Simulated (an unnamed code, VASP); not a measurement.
# Li4SiC2 in VASP and in the unnamed code

```
CELL_PARAMETERS angstrom
2.10610 1.21596 6.74772
-2.10610 1.21596 6.74772
0.00000 -2.43192 6.74772
ATOMIC_POSITIONS crystal
Li 0.38790 0.38790 0.38790
Li 0.61210 0.61210 0.61210
Li 0.20832 0.20832 0.20832
Li 0.79168 0.79168 0.79168
Si 0.00000 0.00000 0.00000
C 0.08893 0.08893 0.08893
C 0.91107 0.91107 0.91107
```

Change from the starting cell: species swapped into the K4HgAs2 type (R-3m, No. 166).

Alike in both runs: task relaxation of cell and atoms; functional PBE; k mesh 6 × 6 × 6; occupations gaussian, width 0.1 eV; no spin polarisation.

```csv
,VASP,unnamed code
version,VASP 6.6.1,unnamed code
potentials or method,"VASP PAW PBE potentials, release 64 (Li_sv, Si, C), cutoff 600 eV","scalar-relativistic, plane waves, PAW"
valence electrons in the cell,24,24
```

```tsv
	VASP	unnamed code	unnamed code less VASP
gap on the k mesh at the Fermi level, each at its own relaxed structure (eV)	0.44	0.43	-0.012
relaxed volume (Å³/atom)	11.75	11.86	+0.107
relaxed cell length with the largest relative difference (Å)	6.663	6.680	+0.0169
```

Noted on VASP's run: the cutoff is short for stress, so the pressure is rough; the volume moved by over 15 %.

Time and hardware:

- unnamed code: 18 s of wall time on 1 thread of an Intel Xeon Platinum 8488C (Sapphire Rapids), started by `dft run input.yaml --threads 1 --pin off --max-ram 2560MiB --backend cpu --events-out ev --progress --plain --runs-dir out`.

Each run was timed once on a host shared with other jobs, which can slow it. The unnamed code's time covers its whole relaxation, of 7 steps. The unnamed code was a development build. These times show the scale of the cost.
